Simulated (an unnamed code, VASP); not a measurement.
## BaMn2 in VASP and in the unnamed code

```
Ba Mn
1.0
     0.00000    4.00554    4.00554
     4.00554    0.00000    4.00554
     4.00554    4.00554    0.00000
Ba Mn
2 4
Direct
  0.00000 0.00000 0.00000
  0.25000 0.25000 0.25000
  0.62500 0.62500 0.62500
  0.12500 0.62500 0.62500
  0.62500 0.62500 0.12500
  0.62500 0.12500 0.62500
```

Alike in both runs: task single point; functional PBE; k mesh 4 × 4 × 4; occupations gaussian, width 0.1 eV; collinear spin.

|  | VASP | unnamed code |
| --- | --- | --- |
| version | VASP 6.6.1 | unnamed code |
| potentials or method | VASP PAW PBE potentials, release 64 (Ba_sv, Mn_sv) | scalar-relativistic, plane waves, PAW |
| plane-wave cutoff (eV) | 680 | 420 |
| valence electrons in the cell | 80 | 80 |

|  | VASP | unnamed code | unnamed code less VASP |
| --- | --- | --- | --- |
| gap on the k mesh at the Fermi level (eV) | none | none | - |
| pressure (GPa) | 3.9 | 2.9 | -0.95 |
| net moment per atom (μB) | 2.22 | 2.22 | -0.001 |
| size of the moment on the site where the two differ most (μB) | 3.15 | 3.34 | +0.180 |

Site moments also hang on the region over which each program counts them. A gap of «none» marks a metal or a gap that the smearing closes.

Neither program's run includes spin-orbit coupling.

Run times:

|  | VASP | unnamed code |
| --- | --- | --- |
| wall time | not given | 12 s |
| run on | 1 core | 1 thread |
| processor | Intel Xeon Platinum 8259CL (Skylake/Cascade Lake) | Intel Xeon Platinum 8488C (Sapphire Rapids) |
| launch command | `mpirun -np 1 vasp_std > vasp.out` | `dft run input.yaml --threads 1 --pin off --max-ram 2560MiB --backend cpu --events-out ev --progress --plain --runs-dir out` |

Each time is that of a single run on a host shared with other jobs, which can slow it. A time includes anything else that the run computed. The unnamed code was a development build.
